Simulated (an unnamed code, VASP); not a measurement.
In in VASP and in the unnamed code

The input INCAR:

```
SYSTEM = In
ALGO = Normal
EDIFF = 1E-7
EDIFFG = -0.005
ENCUT = 600
GGA = PE
IBRION = 2
ISIF = 3
ISMEAR = -1
LASPH = .True.
LCHARG = .False.
LREAL = .False.
LWAVE = .False.
NELM = 100
NSW = 45
PREC = Accurate
SIGMA = 0.05
```

The input KPOINTS:

```
k-points
0
Gamma
  11 11 11
  0 0 0
```

POSCAR

```
In
1.0
    0.0000000000      3.3665427978      3.3665427978
    3.3665427978      0.0000000000      3.3665427978
    3.3665427978      3.3665427978      0.0000000000
In
2
Direct
   -0.1250000000     -0.1250000000     -0.1250000000
    0.1250000000      0.1250000000      0.1250000000
```

Input for the unnamed code:

```yaml
crystal:
  lattice:
    - [0.0, 3.3665427978, 3.3665427978]
    - [3.3665427978, 0.0, 3.3665427978]
    - [3.3665427978, 3.3665427978, 0.0]
  atoms:
    - { symbol: In, position: [-0.125, -0.125, -0.125] }
    - { symbol: In, position: [0.125, 0.125, 0.125] }
kpoints:
  mp_grid: { grid: [11, 11, 11] }
scf:
  occupations: { method: fermi_dirac, width: 0.05 }
hamiltonian:
  xc: pbe
  pseudopotentials:
    kind: all_electron
    lapw: { basis_error: 0.0005 }
    relativity: none
output:
  forces: true
  stress: true
  eigenvalues: true
  populations: true
relax:
  f_tol: 0.005
  max_steps: 25
  cell: {}
```

Alike in both runs: task relaxation of cell and atoms; functional PBE; k mesh 11 × 11 × 11; occupations fermi-dirac, width 0.05 eV; no spin polarisation.

|  | VASP | unnamed code |
| --- | --- | --- |
| version | VASP 6.6.1 | unnamed code |
| potentials or method | VASP PAW PBE potentials, release 64 (In_d), cutoff 600 eV | all-electron LAPW, non-relativistic |

```tsv
	VASP	unnamed code	unnamed code less VASP
relaxed volume (Å³/atom)	38.21	39.02	+0.805
relaxed length of the cell vector where the two differ most in proportion (Å)	4.763	4.797	+0.0332
```

The unnamed code ran all-electron here, and VASP with PAW potentials.

Cost of the runs:

- unnamed code: 52 s of wall time on 1 thread of an Arm Neoverse V1, started by `dft run input.yaml --threads 1 --pin off --max-ram 3072MiB --backend cpu --events-out ev --progress --plain --runs-dir out`.

Each run was timed once on a host shared with other jobs, which can slow it. The unnamed code's time covers its whole relaxation, of 3 steps. The unnamed code was a development build.
